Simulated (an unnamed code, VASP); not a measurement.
## MgZn3O4 in VASP and in the unnamed code

```
Mg Zn O
1.0
     4.61354    0.00000    0.00000
     0.00000    4.61354    0.00000
     0.00000    0.00000    4.61354
Mg Zn O
1 3 4
Direct
  0.50000 0.50000 0.50000
  0.50000 0.00000 0.00000
  0.00000 0.00000 0.50000
  0.00000 0.50000 0.00000
  0.25166 0.74834 0.25166
  0.25166 0.25166 0.74834
  0.74834 0.74834 0.74834
  0.74834 0.25166 0.25166
```

Alike in both runs: functional PBE; k mesh 6 × 6 × 6; no spin polarisation.

The unnamed code relaxed the structure, and its values are those at the end. VASP's run is a single point on that final structure, the one shown.

|  | VASP | unnamed code |
| --- | --- | --- |
| version | VASP 6.6.1 | unnamed code |
| potentials or method | VASP PAW PBE potentials, release 64 (Mg_sv, Zn, O), cutoff 750 eV | scalar-relativistic, plane waves, PAW |
| occupations | gaussian, width 0.01 eV | fixed |
| valence electrons in the cell | 70 | 70 |

```tsv
	VASP	unnamed code	unnamed code less VASP
gap on the k mesh at the Fermi level (eV)	1.28	1.29	+0.009
least direct gap on the mesh (eV)	1.28	1.29	+0.009
pressure (GPa)	0.5	0.0	-0.47
rms of the force components (eV/Å)	0.012	0.000	-0.0124
```

Time and hardware:

|  | VASP | unnamed code |
| --- | --- | --- |
| wall time | not given | 60 s |
| run on | 1 core | 1 thread |
| processor | Intel Xeon Platinum 8375C (Ice Lake) | Intel Xeon at 2.5 GHz (Skylake/Cascade Lake) |
| launch command | `mpirun -np 1 vasp_std > vasp.out` | `dft run input.yaml --threads 1 --pin off --max-ram 2560MiB --backend cpu --events-out ev --progress --plain --runs-dir out` |

Each time is that of a single run on a shared host, so it is rough. The unnamed code's time covers its whole relaxation, of 4 steps. The unnamed code was a development build. These times show the scale of the cost.
